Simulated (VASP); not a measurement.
Write the native input for VASP 6.6.1 that does the following.

| Property | Result |
| --- | --- |
| Task | single point |
| Functional | r2SCAN |
| Potentials or basis | VASP PAW PBE potentials, release 64 (Zn, Tl_d, Se) |
| Cutoff | 520 eV |
| k mesh | 6 × 6 × 6 |
| Occupations | fermi-dirac, width 0.039 eV |
| Spin | no spin polarisation |
| Dipole correction | no |
| Further INCAR settings | ALGO = Normal; EDIFF = 1e-06; NBANDS = 47 |

Crystal: TlZnSe2.

```
CELL_PARAMETERS angstrom
-3.93820 3.93820 3.33930
3.93820 -3.93820 3.33930
3.93820 3.93820 -3.33930
ATOMIC_POSITIONS crystal
Zn 0.75000 0.25000 0.50000
Zn 0.25000 0.75000 0.50000
Tl 0.25000 0.25000 0.00000
Tl 0.75000 0.75000 0.00000
Se 0.66117 0.16117 0.82235
Se 0.16117 0.33883 0.50000
Se 0.33883 0.83883 0.17765
Se 0.83883 0.66117 0.50000
```

One way to write it, as run:

POSCAR

```
TlZnSe2
1.0
   -3.9381960000      3.9381960000      3.3392980000
    3.9381960000     -3.9381960000      3.3392980000
    3.9381960000      3.9381960000     -3.3392980000
Zn Tl Se
2 2 4
Direct
    0.7500000000      0.2500000000      0.5000000000
    0.2500000000      0.7500000000      0.5000000000
    0.2500000000      0.2500000000      0.0000000000
    0.7500000000      0.7500000000      0.0000000000
    0.6611726926      0.1611726926      0.8223453852
    0.1611726926      0.3388273074      0.5000000000
    0.3388273074      0.8388273074      0.1776546148
    0.8388273074      0.6611726926      0.5000000000
```

INCAR.step1

```
PREC = Accurate ; ENCUT = 520
ISMEAR = -1 ; SIGMA = 0.039
LREAL = False ; LASPH = True
NELM = 60 ; NBANDS = 47
GGA = PE ; ALGO = Normal
EDIFF = 1E-4 ; LWAVE = True
LCHARG = False
```

INCAR.step2

```
PREC = Accurate ; ENCUT = 520
EDIFF = 1E-6 ; ISMEAR = -1
SIGMA = 0.039 ; LREAL = False
LASPH = True ; NELM = 60
ALGO = Normal ; ISIF = 2
LWAVE = False ; LCHARG = False
METAGGA = R2SCAN ; LMIXTAU = True
NBANDS = 47 ; ISTART = 1
```

KPOINTS

```
Automatic mesh
0
Gamma
  6 6 6
```

Potentials or basis: VASP PAW PBE potentials, release 64 (Zn, Tl_d, Se).

Command:

```sh
$ cat potpaw_PBE.64/Zn/POTCAR potpaw_PBE.64/Tl_d/POTCAR potpaw_PBE.64/Se/POTCAR > POTCAR
$ cp INCAR.step1 INCAR
$ mpirun -np 1 vasp_std > vasp.out
$ cp INCAR.step2 INCAR
$ mpirun -np 1 vasp_std > vasp.out
```

Results of the run:

```yaml
Pressure: -0.9 GPa
Largest_force: 0.024 eV/Å
Band_gap_on_the_k_mesh: zero (bands 37 and 38 overlap by 0.42 eV)
```

Caveat: the PAW data sets were made with another functional, which shifts forces and pressure a little; spin-orbit coupling is left out, which moves the levels of the heavy elements.

Run time: 28 min on 1 thread of Intel Xeon 8481C (shared host), peak memory 0.53 GiB.
